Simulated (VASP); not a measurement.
# NaH (Fm-3m) in VASP: further runs, part 2 of 2

VASP 6.6.1. The steps go on from the part before.

## Step 4: Single point, PBE

This run uses another cell than the first one, of 14.15 Å³/atom.

Contents of INCAR:

```
PREC = Accurate
ENCUT = 500
EDIFF = 1E-6
ISMEAR = 0
SIGMA = 0.02
LREAL = False
LASPH = True
NELM = 120
ALGO = Normal
ISIF = 2
LWAVE = False
LCHARG = False
GGA = PE
NBANDS = 11
GGA_COMPAT = False
```

Contents of KPOINTS:

```
regular mesh
0
Gamma
  8 8 8
```

Contents of POSCAR:

```
NaH
1.0
    0.0000000000      2.4187325733      2.4187325733
    2.4187325733      0.0000000000      2.4187325733
    2.4187325733      2.4187325733      0.0000000000
Na H
1 1
Direct
    0.0000000000      0.0000000000      0.0000000000
    0.5000000000      0.5000000000      0.5000000000
```

Potentials or basis: VASP PAW PBE potentials, release 64 (Na_pv, H).

The run is started by

```console
$ cat potpaw_PBE.64/Na_pv/POTCAR potpaw_PBE.64/H/POTCAR > POTCAR
$ mpirun -np 1 vasp_std > vasp.out
```

OUTCAR:

```text
PREC = Accurate
   ENCUT = 500
   EDIFF = 1E-6
   ISMEAR = 0
   LREAL = False
   LASPH = True
   NELM = 120
   ISIF = 2
   GGA = PE

 ion  position               nearest neighbor table
   1  0.000  0.000  0.000-
   2  0.500  0.500  0.500-

  LATTYP: Found a face centered cubic cell.
 ALAT       =     4.8374651466

  Lattice vectors:

 A1 = (   0.0000000000,   2.4187325733,   2.4187325733)
 A2 = (   2.4187325733,   0.0000000000,   2.4187325733)
 A3 = (   2.4187325733,   2.4187325733,   0.0000000000)

Analysis of symmetry for initial positions (statically):
=====================================================================
 Subroutine PRICEL returns:
 Original cell was already a primitive cell.

 Routine SETGRP: Setting up the symmetry group for a
 face centered cubic supercell.

 Subroutine GETGRP returns: Found 48 space group operations
 (whereof 48 operations were pure point group operations)
 out of a pool of 48 trial point group operations.

The static configuration has the point symmetry O_h .

Analysis of symmetry for dynamics (positions and initial velocities):
=====================================================================
 Subroutine PRICEL returns:
 Original cell was already a primitive cell.

 Routine SETGRP: Setting up the symmetry group for a
 face centered cubic supercell.

 Subroutine GETGRP returns: Found 48 space group operations
 (whereof 48 operations were pure point group operations)
 out of a pool of 48 trial point group operations.

The dynamic configuration has the point symmetry O_h .

 Subroutine INISYM returns: Found 48 space group operations
 (whereof 48 operations are pure point group operations),
 and found     1 'primitive' translations

----------------------------------------------------------------------------------------

                                     Primitive cell

  volume of cell :      28.3005

[... 109 lines left out ...]
  volume/ion in A,a.u.               =      14.15        95.49
  Fermi-wavevector in a.u.,A,eV,Ry     =   1.074419  2.030357 15.706239  1.154376
  Thomas-Fermi vector in A             =   2.210247
   LORBIT       =      0    0 simple, 1 ext, 2 COOP (PROOUT), +10 PAW based schemes
   GGA     = PE    functional components
   LHFCALC =     F    Hartree Fock is set to
   AEXX    =    0.0000 exact exchange contribution
   IVDW    =     0    specifies the selected vdW correction
   LEPSILON=     F    determine dielectric tensor
   LRPA    =     F    only Hartree local field effects (RPA)
 non-spin polarized calculation
 Gauss-broadening in eV      SIGMA  =   0.02
  energy-cutoff  :      500.00
  volume of cell :       28.30
 maximum number of plane-waves:       730
 NGX is ok and might be reduce to    28
   NGX = 13   NGY = 13   NGZ = 13

 number of electron       8.0000000 magnetization

 Free energy of the ion-electron system (eV)
  ---------------------------------------------------
  ext. energy  EPLUGINS =         0.00000000
  ---------------------------------------------------
  free energy    TOTEN  =        -5.08739902 eV

  energy without entropy =       -5.08739902  energy(sigma->0) =       -5.08739902

 E-fermi :  -0.9939     XC(G=0):  -7.7599

 val. band max:       -1.1234834016   @ k =  -0.2500   0.5000   0.2500
 cond. band min:       2.6315621009   @ k =   0.5000   0.0000   0.0000
 fundamental gap:      3.7550455025
 Fermi energy:        -0.9939071369

 k-point     1 :       0.0000    0.0000    0.0000
  band No.  band energies     occupation
      1     -23.2312      2.00000
      2     -23.2312      2.00000
      3     -23.2312      2.00000
      4      -4.7325      2.00000
      5       9.2677      0.00000
      6      14.4556      0.00000
      7      14.4556      0.00000
      8      14.4556      0.00000
      9      15.3065      0.00000
     10      15.3065      0.00000
     11      15.3065      0.00000
[... 309 lines left out ...]
 k-point    24 :      -0.3750    0.2500    0.1250
  band No.  band energies     occupation
      1     -23.3096      2.00000
      2     -23.2653      2.00000
      3     -23.2498      2.00000
      4      -1.6052      2.00000
      5       3.4140      0.00000
      6       6.6839      0.00000
      7       9.8730      0.00000
      8      13.7677      0.00000
      9      14.9962      0.00000
     10      18.2095      0.00000
     11      20.3070      0.00000

 [... further k-points ...]
[... 5 lines left out ...]
  --------------------------------------------------------------------------------------
  -------------------------------------------------------------------------------------
  Total       -0.0261804     -0.0261804     -0.0261804      0.0000000      0.0000000     -0.0000000
  in kB       -1.4821516     -1.4821516     -1.4821516      0.0000000      0.0000000     -0.0000000
  external PRESSURE =      -1.4821516 kB  Pullay stress =       0.0000000 kB

 VOLUME and BASIS-vectors are now :
 -----------------------------------------------------------------------------
  energy-cutoff  :      500.00
  volume of cell :       28.30
      direct lattice vectors                 reciprocal lattice vectors
     0.000000000  2.418732573  2.418732573    -0.206719836  0.206719836  0.206719836
     2.418732573  0.000000000  2.418732573     0.206719836 -0.206719836  0.206719836
     2.418732573  2.418732573  0.000000000     0.206719836  0.206719836 -0.206719836

 POSITION                                       TOTAL-FORCE (eV/Angst)
 -----------------------------------------------------------------------------------
      0.00000      0.00000      0.00000        -0.000000      0.000000      0.000000
      2.41873      2.41873      2.41873         0.000000      0.000000     -0.000000
 -----------------------------------------------------------------------------------
    total drift:                               -0.000000      0.000000      0.000000

  FREE ENERGIE OF THE ION-ELECTRON SYSTEM (eV)
  ---------------------------------------------------
  free  energy   TOTEN  =        -5.0873990214 eV

  energy  without entropy=       -5.0873990214  energy(sigma->0) =       -5.08739902
```

OSZICAR:

```text
N       E                     dE             d eps       ncg     rms          rms(c)
DAV:   1     0.356549431450E+02    0.35655E+02   -0.45722E+03   641   0.741E+02
DAV:   2    -0.418033765164E+01   -0.39835E+02   -0.39351E+02   653   0.187E+02
DAV:   3    -0.550490166454E+01   -0.13246E+01   -0.13223E+01   756   0.325E+01
DAV:   4    -0.551420829475E+01   -0.93066E-02   -0.93058E-02   759   0.270E+00
DAV:   5    -0.551428811589E+01   -0.79821E-04   -0.79821E-04   739   0.258E-01    0.318E+00
DAV:   6    -0.517477967311E+01    0.33951E+00   -0.32653E-01   733   0.276E+00    0.147E+00
DAV:   7    -0.508273297846E+01    0.92047E-01   -0.32148E-01   707   0.213E+00    0.352E-01
DAV:   8    -0.508748055159E+01   -0.47476E-02   -0.10060E-02   701   0.951E-01    0.685E-02
DAV:   9    -0.508741040993E+01    0.70142E-04   -0.11638E-03   754   0.358E-01    0.232E-02
DAV:  10    -0.508739605879E+01    0.14351E-04   -0.63238E-05   728   0.498E-02    0.431E-03
DAV:  11    -0.508739926995E+01   -0.32112E-05   -0.60127E-06   698   0.110E-02    0.315E-03
DAV:  12    -0.508739902136E+01    0.24860E-06   -0.22227E-07   478   0.314E-03
   1 F= -.50873990E+01 E0= -.50873990E+01  d E =-.779500E-22
```

Run time: 7.6 s. Hardware: 1 thread of AMD EPYC 7R13 (Zen 3), shared host; peak memory 0.12 GiB.

Results:

```
Free energy            : -5.0874 eV
Pressure               : -0.1 GPa
Band gap on the k mesh : 3.76 eV (least direct gap 4.61 eV)
```

Levels at points of the mesh, in eV from the valence-band top:
| k point | band 2 | band 3 | band 4 | band 5 | band 6 | band 7 |
| --- | --- | --- | --- | --- | --- | --- |
| (0.00, 0.00, 0.00) | -22.11 | -22.11 | -3.61 | 10.39 | 15.58 | 15.58 |
| (0.50, 0.00, 0.00) | -22.12 | -22.12 | -0.85 | 3.76 | 10.76 | 13.36 |
| (0.50, 0.50, 0.00) | -22.14 | -22.14 | -0.18 | 4.63 | 10.02 | 10.65 |

A k mesh can miss the band edges.

## Step 5: Relaxation of cell and atoms, PBE

This run uses another cell than the first one, of 14.15 Å³/atom.

Contents of INCAR:

```
SYSTEM = NaH
  PREC = Accurate
  ENCUT = 500
  EDIFF = 1E-7
  ISMEAR = 0
  SIGMA = 0.02
  LREAL = .FALSE.
  LASPH = .TRUE.
  NELM = 120
  ALGO = Normal
  ISIF = 3
  LWAVE = .FALSE.
  LCHARG = .FALSE.
  GGA = PE
  IBRION = 2
  NSW = 80
  EDIFFG = -0.01
  GGA_COMPAT = .FALSE.
  NELMIN = 4
```

Contents of KPOINTS:

```
Automatic mesh
0
G
  8 8 8
  0 0 0
```

POSCAR is that of step 4.

The run is started by

```console
$ cat potpaw_PBE.64/Na_pv/POTCAR potpaw_PBE.64/H/POTCAR > POTCAR
$ mpirun -np 1 vasp_std > vasp.out
```

Wall time 8.6 s (1 thread of AMD EPYC 7R13 (Zen 3), shared host); peak memory 0.12 GiB.

It converged, with:

| Quantity | Value |
| --- | --- |
| Free energy | -5.0874 eV |
| Relaxed volume | 14.12 Å³/atom |
| Relaxed cell | a = 3.418 Å, b = 3.418 Å, c = 3.418 Å, α = 60.00°, β = 60.00°, γ = 60.00° |
| Space group after relaxing (to 0.1 Å) | Fm-3m (No. 225) |
| Energy gained by relaxing | 0.0 meV/atom |
| Ionic steps | 2 |
| Pressure after relaxing | -0.1 GPa |
| Band gap on the k mesh | 3.76 eV (least direct gap 4.61 eV) |

Final structure:
```xyz
2
Lattice="0.0000 2.4172 2.4172 2.4172 0.0000 2.4172 2.4172 2.4172 0.0000" Properties=species:S:1:pos:R:3 pbc="T T T"
Na    2.4172    2.4172    4.8343
H     2.4172    2.4172    2.4172
```

Levels at points of the mesh, in eV from the valence-band top:
| k point | band 1 | band 2 | band 3 | band 4 | band 5 | band 6 | band 7 | band 8 |
| --- | --- | --- | --- | --- | --- | --- | --- | --- |
| (0.00, 0.00, 0.00) | -22.10 | -22.10 | -22.10 | -3.61 | 10.41 | 15.59 | 15.59 | 15.59 |
| (0.50, 0.00, 0.00) | -22.20 | -22.12 | -22.12 | -0.86 | 3.76 | 10.77 | 13.38 | 13.38 |
| (0.50, 0.50, 0.00) | -22.19 | -22.14 | -22.14 | -0.18 | 4.64 | 10.03 | 10.67 | 10.67 |

A k mesh can miss the band edges.

## Step 6: Relaxation of cell and atoms, PBE

Contents of INCAR:

```
PREC = Accurate
ENCUT = 500
EDIFF = 1E-7
ISMEAR = 0
SIGMA = 0.02
LREAL = F
LASPH = T
NELM = 120
ALGO = Normal
ISIF = 3
LWAVE = F
LCHARG = F
GGA = PE
IBRION = 2
NSW = 80
EDIFFG = -0.01
GGA_COMPAT = F
NELMIN = 4
```

Contents of KPOINTS:

```
regular mesh
0
Gamma
  8 8 8
```

Contents of POSCAR:

```
NaH
1.0
    0.0000000000      2.5824686765      2.5824686765
    2.5824686765      0.0000000000      2.5824686765
    2.5824686765      2.5824686765      0.0000000000
Na H
1 1
Direct
    0.0000000000      0.0000000000      0.0000000000
    0.5000000000      0.5000000000      0.5000000000
```

Potentials or basis: VASP PAW PBE potentials, release 64 (Na_pv, H).

The run is started by

```console
$ cat potpaw_PBE.64/Na_pv/POTCAR potpaw_PBE.64/H/POTCAR > POTCAR
$ mpirun -np 1 vasp_std > vasp.out
```

It took 21 s on 1 thread of AMD EPYC 7R13 (Zen 3), shared host; peak memory 0.12 GiB.

The run converged. Its results:

```
Free energy                           : -5.0895 eV
Relaxed volume                        : 14.11 Å³/atom
Relaxed cell                          : a = 3.418 Å, b = 3.418 Å, c = 3.418 Å, α = 60.00°, β = 60.00°, γ = 60.00°
Space group after relaxing (to 0.1 Å) : Fm-3m (No. 225)
Energy gained by relaxing             : 37.0 meV/atom
Ionic steps                           : 5
Pressure after relaxing               : 0.0 GPa
Band gap on the k mesh                : 3.76 eV (least direct gap 4.62 eV)
```

The path:
| step | energy change (eV) | largest force (eV/Å) | pressure (GPa) | volume (Å³) |
| --- | --- | --- | --- | --- |
| 1 | 0.0000 | 0.0000 | -3.28 | 34.45 |
| 2 | -0.0322 | 0.0000 | -2.67 | 32.72 |
| 3 | -0.0708 | 0.0000 | -0.87 | 29.36 |
| 4 | -0.0739 | 0.0000 | 0.15 | 28.04 |
| 5 | -0.0740 | 0.0000 | -0.01 | 28.23 |

Final structure:
```cif
data_structure
_symmetry_space_group_name_H-M 'P 1'
_symmetry_Int_Tables_number 1
_cell_length_a 3.4176
_cell_length_b 3.4176
_cell_length_c 3.4176
_cell_angle_alpha 60.000
_cell_angle_beta 60.000
_cell_angle_gamma 60.000
_cell_volume 28.23
loop_
_atom_site_label
_atom_site_type_symbol
_atom_site_fract_x
_atom_site_fract_y
_atom_site_fract_z
_atom_site_occupancy
Na1 Na 0.00000 0.00000 0.00000 1
H1 H 0.50000 0.50000 0.50000 1
```

Levels at points of the mesh, in eV from the valence-band top:
| k point | band 2 | band 3 | band 4 | band 5 | band 6 | band 7 |
| --- | --- | --- | --- | --- | --- | --- |
| (0.00, 0.00, 0.00) | -22.10 | -22.10 | -3.62 | 10.41 | 15.60 | 15.60 |
| (0.50, 0.00, 0.00) | -22.11 | -22.11 | -0.86 | 3.76 | 10.78 | 13.38 |
| (0.50, 0.50, 0.00) | -22.13 | -22.13 | -0.18 | 4.64 | 10.03 | 10.67 |

Caveat: the volume moved by over 15 % at a fixed basis, so the end points are rough. A k mesh can miss the band edges.

## Step 7: Overview

| task | cell | k mesh | smearing | gap on the mesh (eV) | pressure (GPa) | relaxed volume (Å³/atom) |
| --- | --- | --- | --- | --- | --- | --- |
| single point | a = 3.652 Å, angles 60.0°, 2 atoms | 6 × 6 × 6 | gaussian 0.1 eV | 3.48 | -3.3 | - |
| single point | a = 3.421 Å, angles 60.0°, 2 atoms | 8 × 8 × 8 | gaussian 0.02 eV | 3.76 | -0.1 | - |
| relaxation of cell and atoms | relaxed from a = 3.421 Å, angles 60.0°, 2 atoms | 8 × 8 × 8 | gaussian 0.02 eV | 3.76 | -0.1 | 14.12 |
| relaxation of cell and atoms | relaxed from a = 3.652 Å, angles 60.0°, 2 atoms | 8 × 8 × 8 | gaussian 0.02 eV | 3.76 | 0.0 | 14.11 |

Alike in all rows: level PBE; potentials or basis VASP PAW PBE potentials, release 64 (Na_pv, H); no spin polarisation; cutoff (eV) 500.

Caveats: the cell stands under tension (at least some runs); the volume moved by over 15 % at a fixed basis, so the end points are rough (at least some runs).

Absolute energies hang on the potentials; compare differences alone.
